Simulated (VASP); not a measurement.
# Yb (Im-3m) in VASP: a series of runs, part 2 of 2

VASP 6.6.1. The steps go on from the part before.

**3. Electric field gradients, PBE (33.19 Å³/atom)**

This run uses another cell than the first one, of 33.19 Å³/atom.

INCAR reads:

```
SYSTEM = Yb
PREC = Accurate
ENCUT = 520
EDIFF = 1E-8
ISMEAR = -1
SIGMA = 0.05
LREAL = .False.
LASPH = .True.
NELM = 100
ALGO = Normal
ISIF = 2
LWAVE = .False.
LCHARG = .False.
GGA = PE
LEFG = .True.
NBANDS = 18
```

KPOINTS reads:

```
regular mesh
0
Gamma
  15 15 15
  0 0 0
```

POSCAR reads:

```
Yb
1.0
   -2.0245849070      2.0245849070      2.0245849070
    2.0245849070     -2.0245849070      2.0245849070
    2.0245849070      2.0245849070     -2.0245849070
Yb
1
Direct
    0.0000000000      0.0000000000      0.0000000000
```

Potentials or basis: VASP PAW PBE potentials, release 64 (Yb).

Run with:

```bash
$ cat potpaw_PBE.64/Yb/POTCAR > POTCAR
$ mpirun -np 1 vasp_std > vasp.out
```

OUTCAR:

```text
SYSTEM = Yb
   PREC = Accurate
   ENCUT = 520
   EDIFF = 1E-8
   ISMEAR = -1
   LREAL = .False.
   LASPH = .True.
   NELM = 100
   ISIF = 2
   GGA = PE

 ion  position               nearest neighbor table
   1  0.000  0.000  0.000-

  LATTYP: Found a body centered cubic cell.
 ALAT       =     4.0491698140

  Lattice vectors:

 A1 = (  -2.0245849070,   2.0245849070,   2.0245849070)
 A2 = (   2.0245849070,  -2.0245849070,   2.0245849070)
 A3 = (   2.0245849070,   2.0245849070,  -2.0245849070)

Analysis of symmetry for initial positions (statically):
=====================================================================
 Subroutine PRICEL returns:
 Original cell was already a primitive cell.

 Routine SETGRP: Setting up the symmetry group for a
 body centered cubic supercell.

 Subroutine GETGRP returns: Found 48 space group operations
 (whereof 48 operations were pure point group operations)
 out of a pool of 48 trial point group operations.

The static configuration has the point symmetry O_h .

Analysis of symmetry for dynamics (positions and initial velocities):
=====================================================================
 Subroutine PRICEL returns:
 Original cell was already a primitive cell.

 Routine SETGRP: Setting up the symmetry group for a
 body centered cubic supercell.

 Subroutine GETGRP returns: Found 48 space group operations
 (whereof 48 operations were pure point group operations)
 out of a pool of 48 trial point group operations.

The dynamic configuration has the point symmetry O_h .

 Subroutine INISYM returns: Found 48 space group operations
 (whereof 48 operations are pure point group operations),
 and found     1 'primitive' translations

----------------------------------------------------------------------------------------

                                     Primitive cell

  volume of cell :      33.1946

  direct lattice vectors                    reciprocal lattice vectors
    -2.024584907  2.024584907  2.024584907     0.000000000  0.246964204  0.246964204
     2.024584907 -2.024584907  2.024584907     0.246964204  0.000000000  0.246964204
     2.024584907  2.024584907 -2.024584907     0.246964204  0.246964204  0.000000000

  length of vectors
     3.506683923  3.506683923  3.506683923     0.349260127  0.349260127  0.349260127

  position of ions in fractional coordinates (direct lattice)
     0.000000000  0.000000000  0.000000000

  ion indices of the primitive-cell ions
   primitive index   ion index
                 1           1

----------------------------------------------------------------------------------------

 KPOINTS: regular mesh

Automatic generation of k-mesh.
 Grid dimensions read from file:
 generate k-points for:   15   15   15

 Generating k-lattice:

  Cartesian coordinates                     Fractional coordinates (reciprocal lattice)
     0.000000000  0.016464280  0.016464280     0.066666667  0.000000000  0.000000000
     0.016464280  0.000000000  0.016464280     0.000000000  0.066666667  0.000000000
[... 63 lines left out ...]
   NFREE  =      0    steps in history (QN), initial steepest desc. (CG)
   ISIF   =      2    stress and relaxation
   ISYM   =      2    0-nonsym 1-usesym 2-fastsym
   POTIM  = 0.5000    time-step for ionic-motion
   TEBEG  =    0.0;   TEEND  =   0.0 temperature during run
   PSTRESS=    0.0 pullay stress
   NELECT =      24.0000    total number of electrons
   NUPDOWN=      -1.0000    fix difference up-down
   EMIN   =  10.00;   EMAX   =-10.00  energy-range for DOS
   EFERMI =   0.00;   METHOD = LEGACY
   ISMEAR =    -1;   SIGMA  =   0.05  broadening in eV -4-tet -1-fermi 0-gaus
   EFERMI_NEDOS =   21; number of points for ismear=-14 and -15
   IALGO  =     38    algorithm
   IMIX   =      4    mixing-type and parameters
     AMIX     =   0.40;   BMIX     =  1.00
     AMIX_MAG =   1.60;   BMIX_MAG =  1.00
  volume/ion in A,a.u.               =      33.19       224.01
  Fermi-wavevector in a.u.,A,eV,Ry     =   1.469341  2.776652 29.374473  2.158963
  Thomas-Fermi vector in A             =   2.584730
   LORBIT       =      0    0 simple, 1 ext, 2 COOP (PROOUT), +10 PAW based schemes
   GGA     = PE    functional components
   LHFCALC =     F    Hartree Fock is set to
   AEXX    =    0.0000 exact exchange contribution
   IVDW    =     0    specifies the selected vdW correction
   LEPSILON=     F    determine dielectric tensor
   LRPA    =     F    only Hartree local field effects (RPA)
 non-spin polarized calculation
  energy-cutoff  :      520.00
  volume of cell :       33.19
 maximum number of plane-waves:       935
 NGX is ok and might be reduce to    28
   NGX = 13   NGY = 13   NGZ = 13

 number of electron      24.0000013 magnetization

 Free energy of the ion-electron system (eV)
  ---------------------------------------------------
  ext. energy  EPLUGINS =         0.00000000
  ---------------------------------------------------
  free energy    TOTEN  =        -3.58126348 eV

  energy without entropy =       -3.56883458  energy(sigma->0) =       -3.57504903

 E-fermi :   1.7986     XC(G=0):  -9.7964

 val. band max:        1.7843800290   @ k =  -0.4000  -0.4667   0.2667
 cond. band min:       1.8177085005   @ k =  -0.3333  -0.4000   0.0667
 fundamental gap:      0.0333284715
 Fermi energy:         1.7986091898

 k-point     1 :       0.0000    0.0000    0.0000
  band No.  band energies     occupation
      1     -49.8510      2.00000
      2     -21.9766      2.00000
      3     -21.9766      2.00000
      4     -21.9766      2.00000
      5      -3.4885      2.00000
      6       1.3494      1.99975
[... 481 lines left out ...]
      5       0.7888      2.00000
      6       1.3624      1.99968
[... 10 lines left out ...]
     17       8.9474      0.00000
     18      10.2328      0.00000

 [... further k-points ...]

------------------------ aborting loop because EDIFF is reached ----------------------------------------

  FORCE on cell =-STRESS in cart. coord.  units (eV):
  Direction    XX          YY          ZZ          XY          YZ          ZX
  --------------------------------------------------------------------------------------
  -------------------------------------------------------------------------------------
  Total        0.1255135      0.1255135      0.1255135      0.0000000      0.0000000     -0.0000000
  in kB        6.0580507      6.0580507      6.0580507      0.0000000      0.0000000     -0.0000000
  external PRESSURE =       6.0580507 kB  Pullay stress =       0.0000000 kB

 VOLUME and BASIS-vectors are now :
 -----------------------------------------------------------------------------
  energy-cutoff  :      520.00
  volume of cell :       33.19
      direct lattice vectors                 reciprocal lattice vectors
    -2.024584907  2.024584907  2.024584907     0.000000000  0.246964204  0.246964204
     2.024584907 -2.024584907  2.024584907     0.246964204  0.000000000  0.246964204
     2.024584907  2.024584907 -2.024584907     0.246964204  0.246964204  0.000000000

 POSITION                                       TOTAL-FORCE (eV/Angst)
 -----------------------------------------------------------------------------------
      0.00000      0.00000      0.00000         0.000000      0.000000      0.000000
 -----------------------------------------------------------------------------------
    total drift:                               -0.000000     -0.000000     -0.000000

  FREE ENERGIE OF THE ION-ELECTRON SYSTEM (eV)
  ---------------------------------------------------
  free  energy   TOTEN  =        -3.5812634776 eV

  energy  without entropy=       -3.5688345800  energy(sigma->0) =       -3.57504903

 Electric field gradients (V/A^2)
---------------------------------------------------------------------
 ion       V_xx      V_yy      V_zz      V_xy      V_xz      V_yz
---------------------------------------------------------------------
   1       0.000    -0.000    -0.000     0.003     0.003     0.003
---------------------------------------------------------------------

 Electric field gradients after diagonalization (V/A^2)
 (convention: |V_zz| > |V_xx| > |V_yy|)
----------------------------------------------------------------------
 ion       V_xx      V_yy      V_zz     asymmetry (V_yy - V_xx)/ V_zz
----------------------------------------------------------------------
   1      -0.003    -0.003     0.006       0.000
----------------------------------------------------------------------

           NMR quadrupolar parameters

 Cq : quadrupolar parameter    Cq=e*Q*V_zz/h
 eta: asymmetry parameters     (V_yy - V_xx)/ V_zz
 Q  : nuclear electric quadrupole moment in mb (millibarn)
----------------------------------------------------------------------
 ion       Cq(MHz)       eta       Q (mb)
----------------------------------------------------------------------
   1       0.000       0.000       1.000
----------------------------------------------------------------------
```

OSZICAR:

```text
N       E                     dE             d eps       ncg     rms          rms(c)
[... 20 lines left out ...]
DAV:  21    -0.358128158341E+01    0.36830E-04   -0.29904E-05  7258   0.178E-01    0.582E-02
DAV:  22    -0.358127017112E+01    0.11412E-04   -0.97895E-06  8346   0.972E-02    0.659E-02
DAV:  23    -0.358126514892E+01    0.50222E-05   -0.58331E-06  7724   0.825E-02    0.498E-02
DAV:  24    -0.358126361786E+01    0.15311E-05   -0.26528E-06  7056   0.573E-02    0.158E-02
DAV:  25    -0.358126351962E+01    0.98239E-07   -0.78357E-07  8568   0.135E-02    0.266E-03
DAV:  26    -0.358126348879E+01    0.30827E-07   -0.55842E-08  6118   0.285E-03    0.203E-03
DAV:  27    -0.358126347690E+01    0.11893E-07   -0.44962E-09  3224   0.230E-03    0.382E-04
DAV:  28    -0.358126347765E+01   -0.75306E-09   -0.25825E-09  3092   0.639E-04
   1 F= -.35812635E+01 E0= -.35750490E+01  d E =-.124289E-01
```

It took 1.8 min on 1 thread of Intel Xeon Platinum 8488C (Sapphire Rapids), shared host; peak memory 0.23 GiB.

What came out:

* Free energy: -3.5813 eV
* Pressure: 0.6 GPa
* Band gap on the k mesh: zero (bands 12 and 13 overlap by 0.68 eV)
* Largest electric field gradient by atom: zero within the noise of the run

Caveat: spin-orbit coupling is left out, which moves the levels of the heavy elements. Spin polarisation is off, so any magnetic state and its effect on volume and gap are missing.

**4. Electric field gradients, PBE (35.27 Å³/atom)**

This run uses another cell than the first one, of 35.27 Å³/atom.

INCAR reads:

```
SYSTEM = Yb
PREC     = Accurate       ! precision mode
ENCUT    = 520            ! plane-wave cutoff, eV
EDIFF    = 1E-8           ! SCF threshold, eV
ISMEAR   = -1             ! smearing method
SIGMA    = 0.05           ! smearing width, eV
LREAL    = .False.        ! projectors in reciprocal space
LASPH    = .True.         ! aspherical terms in the spheres
NELM     = 100            ! most SCF steps
ALGO     = Normal         ! electronic algorithm
ISIF     = 2              ! what is computed and relaxed
LWAVE    = .False.        ! write WAVECAR
LCHARG   = .False.        ! write CHGCAR
GGA      = PE             ! functional
LEFG     = .True.       
NBANDS   = 18             ! bands
```

KPOINTS is that of step 3.

POSCAR reads:

```
Yb
1.0
   -2.0659143288      2.0659143288      2.0659143288
    2.0659143288     -2.0659143288      2.0659143288
    2.0659143288      2.0659143288     -2.0659143288
Yb
1
Direct
    0.0000000000      0.0000000000      0.0000000000
```

Potentials or basis: VASP PAW PBE potentials, release 64 (Yb).

Run with:

```bash
$ cat potpaw_PBE.64/Yb/POTCAR > POTCAR
$ mpirun -np 1 vasp_std > vasp.out
```

OUTCAR:

```text
SYSTEM = Yb
   PREC = Accurate
   ENCUT = 520
   EDIFF = 1E-8
   ISMEAR = -1
   LREAL = .False.
   LASPH = .True.
   NELM = 100
   ISIF = 2
   GGA = PE

 ion  position               nearest neighbor table
   1  0.000  0.000  0.000-

  LATTYP: Found a body centered cubic cell.
 ALAT       =     4.1318286576

  Lattice vectors:

 A1 = (  -2.0659143288,   2.0659143288,   2.0659143288)
 A2 = (   2.0659143288,  -2.0659143288,   2.0659143288)
 A3 = (   2.0659143288,   2.0659143288,  -2.0659143288)

Analysis of symmetry for initial positions (statically):
=====================================================================
 Subroutine PRICEL returns:
 Original cell was already a primitive cell.

 Routine SETGRP: Setting up the symmetry group for a
 body centered cubic supercell.

 Subroutine GETGRP returns: Found 48 space group operations
 (whereof 48 operations were pure point group operations)
 out of a pool of 48 trial point group operations.

The static configuration has the point symmetry O_h .

Analysis of symmetry for dynamics (positions and initial velocities):
=====================================================================
 Subroutine PRICEL returns:
 Original cell was already a primitive cell.

 Routine SETGRP: Setting up the symmetry group for a
 body centered cubic supercell.

 Subroutine GETGRP returns: Found 48 space group operations
 (whereof 48 operations were pure point group operations)
 out of a pool of 48 trial point group operations.

The dynamic configuration has the point symmetry O_h .

 Subroutine INISYM returns: Found 48 space group operations
 (whereof 48 operations are pure point group operations),
 and found     1 'primitive' translations
[... 144 lines left out ...]
 fundamental gap:      0.0291358005
 Fermi energy:         1.6125349033

 k-point     1 :       0.0000    0.0000    0.0000
  band No.  band energies     occupation
      1     -50.0875      2.00000
      2     -22.2569      2.00000
      3     -22.2569      2.00000
      4     -22.2569      2.00000
      5      -3.5555      2.00000
      6       1.1815      1.99964
[... 481 lines left out ...]
      5       0.6307      2.00000
      6       1.1934      1.99954
[... 10 lines left out ...]
     17       8.2888      0.00000
     18       9.6192      0.00000

 [... further k-points ...]

------------------------ aborting loop because EDIFF is reached ----------------------------------------

  FORCE on cell =-STRESS in cart. coord.  units (eV):
  Direction    XX          YY          ZZ          XY          YZ          ZX
  --------------------------------------------------------------------------------------
  -------------------------------------------------------------------------------------
  Total       -0.1495500     -0.1495500     -0.1495500      0.0000000     -0.0000000      0.0000000
  in kB       -6.7936039     -6.7936039     -6.7936039      0.0000000     -0.0000000      0.0000000
  external PRESSURE =      -6.7936039 kB  Pullay stress =       0.0000000 kB

 VOLUME and BASIS-vectors are now :
 -----------------------------------------------------------------------------
  energy-cutoff  :      520.00
  volume of cell :       35.27
      direct lattice vectors                 reciprocal lattice vectors
    -2.065914329  2.065914329  2.065914329     0.000000000  0.242023589  0.242023589
     2.065914329 -2.065914329  2.065914329     0.242023589  0.000000000  0.242023589
     2.065914329  2.065914329 -2.065914329     0.242023589  0.242023589  0.000000000

 POSITION                                       TOTAL-FORCE (eV/Angst)
 -----------------------------------------------------------------------------------
      0.00000      0.00000      0.00000        -0.000000      0.000000      0.000000
 -----------------------------------------------------------------------------------
    total drift:                               -0.000000     -0.000000     -0.000000

  FREE ENERGIE OF THE ION-ELECTRON SYSTEM (eV)
  ---------------------------------------------------
  free  energy   TOTEN  =        -3.5817793645 eV

  energy  without entropy=       -3.5686033292  energy(sigma->0) =       -3.57519135

 Electric field gradients (V/A^2)
---------------------------------------------------------------------
 ion       V_xx      V_yy      V_zz      V_xy      V_xz      V_yz
---------------------------------------------------------------------
   1      -0.000    -0.000     0.000     0.001     0.001     0.001
---------------------------------------------------------------------

 Electric field gradients after diagonalization (V/A^2)
 (convention: |V_zz| > |V_xx| > |V_yy|)
----------------------------------------------------------------------
 ion       V_xx      V_yy      V_zz     asymmetry (V_yy - V_xx)/ V_zz
----------------------------------------------------------------------
   1      -0.001    -0.001     0.003       0.000
----------------------------------------------------------------------

           NMR quadrupolar parameters

 Cq : quadrupolar parameter    Cq=e*Q*V_zz/h
 eta: asymmetry parameters     (V_yy - V_xx)/ V_zz
 Q  : nuclear electric quadrupole moment in mb (millibarn)
----------------------------------------------------------------------
 ion       Cq(MHz)       eta       Q (mb)
----------------------------------------------------------------------
   1       0.000       0.000       1.000
----------------------------------------------------------------------
```

OSZICAR:

```text
N       E                     dE             d eps       ncg     rms          rms(c)
DAV:   1     0.116894141087E+03    0.11689E+03   -0.87064E+03  5486   0.908E+03
[... 24 lines left out ...]
DAV:  26    -0.358180542930E+01    0.43066E-03   -0.77866E-04  7428   0.948E-01    0.503E-01
DAV:  27    -0.358177674101E+01    0.28688E-04   -0.22276E-04  8070   0.450E-01    0.301E-01
DAV:  28    -0.358177928166E+01   -0.25407E-05   -0.25610E-05  7052   0.472E-02    0.279E-02
DAV:  29    -0.358177973362E+01   -0.45196E-06   -0.12421E-06  8356   0.264E-02    0.138E-02
DAV:  30    -0.358177951537E+01    0.21825E-06   -0.18513E-07  7422   0.848E-03    0.984E-03
DAV:  31    -0.358177935645E+01    0.15892E-06   -0.12523E-07  6560   0.113E-02    0.254E-03
DAV:  32    -0.358177936446E+01   -0.80045E-08   -0.69565E-09  4326   0.172E-03
   1 F= -.35817794E+01 E0= -.35751913E+01  d E =-.131760E-01
```

It took 2 min on 1 thread of Intel Xeon Platinum 8488C (Sapphire Rapids), shared host; peak memory 0.23 GiB.

Results:

- Free energy: -3.5818 eV
- Pressure: -0.7 GPa
- Band gap on the k mesh: zero (bands 12 and 13 overlap by 0.65 eV)
- Largest electric field gradient by atom: zero within the noise of the run

Caveat: spin-orbit coupling is left out, which moves the levels of the heavy elements. Spin polarisation is off, so any magnetic state and its effect on volume and gap are missing.

**5. The runs side by side**

| task | cell | k mesh for the DOS | occupations for the DOS | gap on the mesh (eV) | pressure (GPa) |
| --- | --- | --- | --- | --- | --- |
| single point | a = 3.555 Å, angles 109.5°, 1 atom | 23 × 23 × 23 | tetrahedron | - | - |
| electric field gradients | a = 3.507 Å, angles 109.5°, 1 atom | - | - | none | 0.6 |
| electric field gradients | a = 3.578 Å, angles 109.5°, 1 atom | - | - | none | -0.7 |

Alike in all rows: level PBE; potentials or basis VASP PAW PBE potentials, release 64 (Yb); no spin polarisation; k mesh 15 × 15 × 15; cutoff (eV) 520; smearing fermi-dirac 0.05 eV.

Caveats: spin-orbit coupling is left out, which moves the levels of the heavy elements; tetrahedron occupations give inexact forces and stress in metals (at least some runs).

Total energies depend on the potentials used, so only differences within one code and one set of settings carry meaning.
